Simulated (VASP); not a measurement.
# W (Im-3m) in VASP: single point with PBE

Aim: the single point of W with PBE.

Program: VASP 6.6.1. These are calculated values, not measurements. Logs are shortened: lines on timing, memory, paths and dates and some standing lists are left out, and cuts for length are marked.

## 1. The cell of the first run

Symmetry: Im-3m, No. 229, cubic system. Conventional cell: a = 3.184 Å, b = 3.184 Å, c = 3.184 Å, α = 90.00°, β = 90.00°, γ = 90.00°. Within 3.6 Å of W (site symmetry m-3m) lie 14 W at 2.76 to 3.18 Å.

## 2. Single point, PBE

Contents of INCAR:

```
SYSTEM = W
ALGO = Normal
EDIFF = 1E-6
ENCUT = 500
GGA = PE
GGA_COMPAT = .FALSE.
ISIF = 2
ISMEAR = 0
LASPH = .TRUE.
LCHARG = .FALSE.
LREAL = .FALSE.
LWAVE = .FALSE.
NBANDS = 13
NELM = 120
PREC = Accurate
SIGMA = 0.1
```

Contents of KPOINTS:

```
k-points
0
G
  18 18 18
  0 0 0
```

Contents of POSCAR:

```
W
1.0
   -1.5917894844      1.5917894844      1.5917894844
    1.5917894844     -1.5917894844      1.5917894844
    1.5917894844      1.5917894844     -1.5917894844
W
1
Direct
    0.0000000000      0.0000000000      0.0000000000
```

Potentials or basis: VASP PAW PBE potentials, release 64 (W_sv).

Run with:

```console
$ cat potpaw_PBE.64/W_sv/POTCAR > POTCAR
$ mpirun -np 1 vasp_std > vasp.out
```

OUTCAR:

```text
SYSTEM = W
   EDIFF = 1E-6
   ENCUT = 500
   GGA = PE
   ISIF = 2
   ISMEAR = 0
   LASPH = .TRUE.
   LREAL = .FALSE.
   NELM = 120
   PREC = Accurate

 ion  position               nearest neighbor table
   1  0.000  0.000  0.000-

  LATTYP: Found a body centered cubic cell.
 ALAT       =     3.1835789688

  Lattice vectors:

 A1 = (  -1.5917894844,   1.5917894844,   1.5917894844)
 A2 = (   1.5917894844,  -1.5917894844,   1.5917894844)
 A3 = (   1.5917894844,   1.5917894844,  -1.5917894844)

Analysis of symmetry for initial positions (statically):
=====================================================================
 Subroutine PRICEL returns:
 Original cell was already a primitive cell.

 Routine SETGRP: Setting up the symmetry group for a
 body centered cubic supercell.

 Subroutine GETGRP returns: Found 48 space group operations
 (whereof 48 operations were pure point group operations)
 out of a pool of 48 trial point group operations.

The static configuration has the point symmetry O_h .

Analysis of symmetry for dynamics (positions and initial velocities):
=====================================================================
 Subroutine PRICEL returns:
 Original cell was already a primitive cell.

 Routine SETGRP: Setting up the symmetry group for a
 body centered cubic supercell.

 Subroutine GETGRP returns: Found 48 space group operations
 (whereof 48 operations were pure point group operations)
 out of a pool of 48 trial point group operations.

The dynamic configuration has the point symmetry O_h .

 Subroutine INISYM returns: Found 48 space group operations
 (whereof 48 operations are pure point group operations),
 and found     1 'primitive' translations

----------------------------------------------------------------------------------------

                                     Primitive cell

  volume of cell :      16.1331

  direct lattice vectors                    reciprocal lattice vectors
    -1.591789484  1.591789484  1.591789484     0.000000000  0.314111888  0.314111888
     1.591789484 -1.591789484  1.591789484     0.314111888  0.000000000  0.314111888
     1.591789484  1.591789484 -1.591789484     0.314111888  0.314111888  0.000000000

  length of vectors
     2.757060262  2.757060262  2.757060262     0.444221292  0.444221292  0.444221292

  position of ions in fractional coordinates (direct lattice)
     0.000000000  0.000000000  0.000000000

  ion indices of the primitive-cell ions
   primitive index   ion index
                 1           1

----------------------------------------------------------------------------------------

 KPOINTS: k-points

Automatic generation of k-mesh.
 Grid dimensions read from file:
 generate k-points for:   18   18   18

 Generating k-lattice:

  Cartesian coordinates                     Fractional coordinates (reciprocal lattice)
     0.000000000  0.017450660  0.017450660     0.055555556  0.000000000  0.000000000
     0.017450660  0.000000000  0.017450660     0.000000000  0.055555556  0.000000000
     0.017450660  0.017450660  0.000000000     0.000000000  0.000000000  0.055555556

  Length of vectors
     0.024678961  0.024678961  0.024678961

  Shift w.r.t. Gamma in fractional coordinates (k-lattice)
     0.000000000  0.000000000  0.000000000

 Subroutine IBZKPT returns following result:
 ===========================================

 Found    195 irreducible k-points:

 Following reciprocal coordinates:
            Coordinates               Weight
  0.000000  0.000000  0.000000      1.000000
  0.055556  0.000000  0.000000     12.000000
  0.111111  0.000000  0.000000     12.000000
  0.166667  0.000000  0.000000     12.000000
  0.222222  0.000000  0.000000     12.000000
  0.277778  0.000000  0.000000     12.000000
[... 16 lines left out ...]
  0.333333  0.111111  0.000000     48.000000
  0.388889  0.111111  0.000000     48.000000
 [... further k-points ...]
   k-points           NKPTS =    195   k-points in BZ     NKDIM =    195   number of bands    NBANDS=     13
   number of dos      NEDOS =    301   number of ions     NIONS =      1
   total plane-waves  NPLWV =   8000
   dimension x,y,z NGX =    20 NGY =   20 NGZ =   20
   dimension x,y,z NGXF=    40 NGYF=   40 NGZF=   40
   ions per type =               1
   NGX,Y,Z   is equivalent  to a cutoff of  12.06, 12.06, 12.06 a.u.
   NGXF,Y,Z  is equivalent  to a cutoff of  24.12, 24.12, 24.12 a.u.
 SYSTEM =  W
   PREC   = accura    normal or accurate (medium, high low for compatibility)
   ISTART =      0    job   : 0-new  1-cont  2-samecut
   ICHARG =      2    charge: 1-file 2-atom 10-const
   ISPIN  =      1    spin polarized calculation?
   LNONCOLLINEAR =      F non collinear calculations
   LSORBIT =      F    spin-orbit coupling
   LASPH  =      T    aspherical Exc in radial PAW
   ENCUT  =  500.0 eV  36.75 Ry    6.06 a.u.   5.03  5.03  5.03*2*pi/ulx,y,z
   NELM   =    120;   NELMIN=  2; NELMDL= -5     # of ELM steps
   EDIFF  = 0.1E-05   stopping-criterion for ELM
   LREAL  =      F    real-space projection
   EDIFFG = 0.1E-04   stopping-criterion for IOM
   NSW    =      0    number of steps for IOM
   IBRION =     -1    ionic relax: 0-MD 1-quasi-New 2-CG
   NFREE  =      0    steps in history (QN), initial steepest desc. (CG)
   ISIF   =      2    stress and relaxation
   ISYM   =      2    0-nonsym 1-usesym 2-fastsym
   POTIM  = 0.5000    time-step for ionic-motion
   TEBEG  =    0.0;   TEEND  =   0.0 temperature during run
   PSTRESS=    0.0 pullay stress
   NELECT =      14.0000    total number of electrons
   NUPDOWN=      -1.0000    fix difference up-down
   EMIN   =  10.00;   EMAX   =-10.00  energy-range for DOS
   EFERMI =   0.00;   METHOD = LEGACY
   ISMEAR =     0;   SIGMA  =   0.10  broadening in eV -4-tet -1-fermi 0-gaus
   EFERMI_NEDOS =   21; number of points for ismear=-14 and -15
   IALGO  =     38    algorithm
   IMIX   =      4    mixing-type and parameters
     AMIX     =   0.40;   BMIX     =  1.00
     AMIX_MAG =   1.60;   BMIX_MAG =  1.00
  volume/ion in A,a.u.               =      16.13       108.87
  Fermi-wavevector in a.u.,A,eV,Ry     =   1.561512  2.950829 33.175337  2.438318
  Thomas-Fermi vector in A             =   2.664566
   LORBIT       =      0    0 simple, 1 ext, 2 COOP (PROOUT), +10 PAW based schemes
   GGA     = PE    functional components
   LHFCALC =     F    Hartree Fock is set to
   AEXX    =    0.0000 exact exchange contribution
   IVDW    =     0    specifies the selected vdW correction
   LEPSILON=     F    determine dielectric tensor
   LRPA    =     F    only Hartree local field effects (RPA)
 non-spin polarized calculation
 Gauss-broadening in eV      SIGMA  =   0.10
  energy-cutoff  :      500.00
  volume of cell :       16.13
 maximum number of plane-waves:       420
   NGX =  9   NGY =  9   NGZ =  9

 number of electron      14.0000000 magnetization

 Free energy of the ion-electron system (eV)
  ---------------------------------------------------
  ext. energy  EPLUGINS =         0.00000000
  ---------------------------------------------------
  free energy    TOTEN  =       -12.95106978 eV

  energy without entropy =      -12.94749761  energy(sigma->0) =      -12.94928370

 E-fermi :  11.1893     XC(G=0): -13.5407

 val. band max:       11.1851388614   @ k =  -0.2778   0.3333   0.2222
 cond. band min:      11.2013932817   @ k =   0.5000   0.5000   0.2222
 fundamental gap:      0.0162544204
 Fermi energy:        11.1892716852

 k-point     1 :       0.0000    0.0000    0.0000
  band No.  band energies     occupation
      1     -63.0112      2.00000
      2     -26.5989      2.00000
      3     -26.5989      2.00000
      4     -26.5989      2.00000
      5       1.6508      2.00000
      6       9.9933      2.00000
      7       9.9933      2.00000
      8       9.9933      2.00000
      9      13.4126      0.00000
     10      13.4126      0.00000
     11      25.6669      0.00000
     12      25.6669      0.00000
     13      25.6669      0.00000

 k-point     2 :       0.0556    0.0000    0.0000
  band No.  band energies     occupation
      1     -63.0076      2.00000
      2     -26.6385      2.00000
      3     -26.6113      2.00000
      4     -26.5991      2.00000
      5       1.7976      2.00000
      6       9.9039      2.00000
      7       9.9735      2.00000
      8      10.1342      2.00000
      9      13.2690      0.00000
     10      13.4134      0.00000
     11      25.7922      0.00000
     12      25.9167      0.00000
     13      26.0250      0.00000

 k-point     3 :       0.1111    0.0000    0.0000
  band No.  band energies     occupation
      1     -62.9969      2.00000
      2     -26.7513      2.00000
      3     -26.6468      2.00000
      4     -26.5996      2.00000
      5       2.2219      2.00000
      6       9.6572      2.00000
      7       9.8875      2.00000
      8      10.5528      2.00000
      9      12.9604      0.00000
     10      13.4231      0.00000
     11      26.1054      0.00000
     12      26.6437      0.00000
     13      26.9371      0.00000
[... 305 lines left out ...]
 k-point    23 :       0.3333    0.1111    0.0000
  band No.  band energies     occupation
      1     -62.8974      2.00000
      2     -27.6555      2.00000
      3     -26.9865      2.00000
      4     -26.6575      2.00000
      5       5.4486      2.00000
      6       7.9948      2.00000
      7       9.8649      2.00000
      8      13.0972      0.00000
      9      14.2515      0.00000
     10      16.4467      0.00000
     11      22.9964      0.00000
     12      24.4160      0.00000
     13      28.7512      0.00000

 k-point    24 :       0.3889    0.1111    0.0000
  band No.  band energies     occupation
      1     -62.8871      2.00000
      2     -27.7389      2.00000
      3     -27.0278      2.00000
      4     -26.6589      2.00000
      5       5.4561      2.00000
      6       7.8559      2.00000
      7      10.5770      2.00000
      8      13.1786      0.00000
      9      14.4730      0.00000
     10      17.4665      0.00000
     11      21.8664      0.00000
     12      23.6671      0.00000
     13      27.7493      0.00000

 [... further k-points ...]

------------------------ aborting loop because EDIFF is reached ----------------------------------------

  FORCE on cell =-STRESS in cart. coord.  units (eV):
  Direction    XX          YY          ZZ          XY          YZ          ZX
  --------------------------------------------------------------------------------------
  -------------------------------------------------------------------------------------
  Total        0.0473673      0.0473673      0.0473673      0.0000000      0.0000000      0.0000000
  in kB        4.7040512      4.7040512      4.7040512      0.0000000      0.0000000      0.0000000
  external PRESSURE =       4.7040512 kB  Pullay stress =       0.0000000 kB

 VOLUME and BASIS-vectors are now :
 -----------------------------------------------------------------------------
  energy-cutoff  :      500.00
  volume of cell :       16.13
      direct lattice vectors                 reciprocal lattice vectors
    -1.591789484  1.591789484  1.591789484     0.000000000  0.314111888  0.314111888
     1.591789484 -1.591789484  1.591789484     0.314111888  0.000000000  0.314111888
     1.591789484  1.591789484 -1.591789484     0.314111888  0.314111888  0.000000000

 POSITION                                       TOTAL-FORCE (eV/Angst)
 -----------------------------------------------------------------------------------
      0.00000      0.00000      0.00000         0.000000      0.000000     -0.000000
 -----------------------------------------------------------------------------------
    total drift:                                0.000000     -0.000000      0.000000

  FREE ENERGIE OF THE ION-ELECTRON SYSTEM (eV)
  ---------------------------------------------------
  free  energy   TOTEN  =       -12.9510697845 eV

  energy  without entropy=      -12.9474976115  energy(sigma->0) =      -12.94928370
```

It took 24 s on 1 thread of Intel Xeon 8481C, shared host; peak memory 0.15 GiB.

Results:

- Free energy: -12.9511 eV
- Pressure: 0.5 GPa
- Band gap on the k mesh: zero (bands 7 and 8 overlap by 6.24 eV)

Caveat: spin-orbit coupling is left out, which moves the levels of the heavy elements.
